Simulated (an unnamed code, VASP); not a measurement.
**One calculation of S, two programs**

The input INCAR:

```
ALGO = Normal
EDIFF = 1E-6
ENCUT = 520
GGA = PS
ISIF = 2
ISMEAR = 0
LASPH = True
LCHARG = False
LREAL = False
LWAVE = False
NBANDS = 9
NELM = 100
PREC = Accurate
SIGMA = 0.15
```

Contents of KPOINTS:

```
k-points
0
Gamma
  20 20 20
```

File POSCAR:

```
S
1.0
    0.0000000000      1.9943503440      1.8946328268
    1.9943503440      0.0000000000      1.8946328268
    1.9943503440      1.9943503440      0.0000000000
S
1
Direct
    0.0000000000      0.0000000000      0.0000000000
```

Input for the unnamed code:

```yaml
crystal:
  lattice:
    - [0.0, 1.994350344, 1.8946328268]
    - [1.994350344, 0.0, 1.8946328268]
    - [1.994350344, 1.994350344, 0.0]
  atoms:
    - { symbol: S, position: [0.0, 0.0, 0.0] }
basis:
  ecutwfc: 420
kpoints:
  mp_grid: { grid: [20, 20, 20] }
hamiltonian:
  xc: pbesol
scf:
  occupations: { method: gaussian, width: 0.15 }
output:
  forces: true
  stress: true
  eigenvalues: true
```

Change from the starting cell: strain +0.000 along x and y, -0.050 along z, atoms carried along.

Alike in both runs: task single point; functional PBEsol; k mesh 20 × 20 × 20; occupations gaussian, width 0.15 eV; no spin polarisation.

```csv
,VASP,unnamed code
version,VASP 6.6.1,unnamed code
potentials or method,"VASP PAW PBE potentials, release 64 (S)","scalar-relativistic, plane waves, PAW"
plane-wave cutoff (eV),520,420
valence electrons in the cell,6,6
```

|  | VASP | unnamed code | unnamed code less VASP |
| --- | --- | --- | --- |
| gap on the k mesh at the Fermi level (eV) | none | none | - |
| pressure (GPa) | -0.9 | -0.9 | -0.05 |
| traceless stress, the component that is largest in VASP (GPa) | -2.85 | -2.86 | -0.015 |

VASP's potentials were made for PBE, not for PBEsol. A gap of «none» marks a metal or a gap that the smearing closes. With one functional, cell and mesh, what is left measures potentials, basis and numerics.
